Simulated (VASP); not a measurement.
In2Au, 3 atoms in the cell. It takes space group I4/mmm (No. 139, tetragonal). Conventional cell: a = 4.598 Å, b = 4.598 Å, c = 6.567 Å, α = 90.00°, β = 90.00°, γ = 90.00°. In (site symmetry -4m2) has 4 Au at 2.82 Å and 6 In at 3.25 to 3.28 Å within 3.7 Å. Au (site symmetry 4/mmm) has 8 In at 2.82 Å within 3.7 Å.  This cell differs from its parent crystal: zz strain of +1 %.

- Program: VASP 6.6.1
- Task: single point
- Functional: LDA
- Potentials or basis: VASP PAW LDA potentials, release 64 (In_d, Au)
- Cutoff: 520 eV
- k mesh: 10 × 10 × 10
- Occupations: fermi-dirac, width 0.05 eV
- Spin: no spin polarisation
- Dipole correction: no
- Further INCAR settings: ALGO = Normal; EDIFF = 1e-07; NBANDS = 26

Potentials or basis: VASP PAW LDA potentials, release 64 (In_d, Au).

Launch:

```sh
$ cat potpaw_LDA.64/In_d/POTCAR potpaw_LDA.64/Au/POTCAR > POTCAR
$ mpirun -np 1 vasp_std > vasp.out
```

Hardware: 1 thread of AMD EPYC 9R45 96-Core Processor (Zen 5) (shared host).

**Question.** Estimate the wall time of this run.

**Answer.** Wall time 95 s on 1 thread of AMD EPYC 9R45 96-Core Processor (Zen 5), on a shared host, peak memory 0.26 GiB. Counts: scf iterations 13, k points 102.
